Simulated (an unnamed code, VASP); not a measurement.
# One calculation of Sc2Al, two programs

```xyz
6
Lattice="4.8976 -0.0366 -0.0507 -2.4805 4.2614 0.0154 -0.0638 -0.0144 6.1748" Properties=species:S:1:pos:R:3 pbc="T T T"
Sc    0.0605   -0.0942   -0.0041
Sc    0.0529    0.0157    3.0375
Sc   -0.1236    2.8701    4.6667
Sc    2.3985    1.3776    1.5865
Al   -0.0487    2.7861    1.5026
Al    2.4386    1.2713    4.5078
```

Change from the starting cell: kmesh displaced: [4, 4, 2] Gamma-centred.

Alike in both runs: task single point; functional r2SCAN; k mesh 4 × 4 × 2; occupations gaussian, width 0.1 eV; no spin polarisation.

|  | VASP | unnamed code |
| --- | --- | --- |
| version | VASP 6.6.1 | unnamed code |
| potentials or method | VASP PAW PBE potentials, release 64 (Sc_sv, Al), cutoff 550 eV | scalar-relativistic, plane waves, PAW |
| valence electrons in the cell | 50 | 50 |

|  | VASP | unnamed code | unnamed code less VASP |
| --- | --- | --- | --- |
| gap on the k mesh at the Fermi level (eV) | none | none | - |
| pressure (GPa) | 0.3 | 0.1 | -0.19 |
| traceless stress, the component that is largest in VASP (GPa) | 1.28 | 1.28 | -0.001 |
| rms of the force components (eV/Å) | 0.521 | 0.518 | -0.0031 |

VASP's potentials were made for PBE, not for r2SCAN. Atom by atom the forces differ by 0.003 eV/Å (rms over components). A gap of «none» marks a metal or a gap that the smearing closes. The functional is the same, so the differences come from potentials, cutoffs and numerics.

The k mesh is coarse, so the values compare programs but aren't converged.

Time and hardware:

|  | VASP | unnamed code |
| --- | --- | --- |
| wall time | not given | 37 s |
| run on | 1 core | 1 thread |
| processor | Intel Xeon 6975P-C (Granite Rapids) | Intel Xeon at 2.5 GHz (Skylake/Cascade Lake) |
| launch command | `mpirun -np 1 vasp_std > vasp.out` | `dft run input.yaml --threads 1 --pin off --max-ram 2560MiB --backend cpu --events-out ev --progress --plain --runs-dir out` |

Each run was timed once on a shared host, so it is rough. A time includes anything else that the run computed. The unnamed code was a development build.
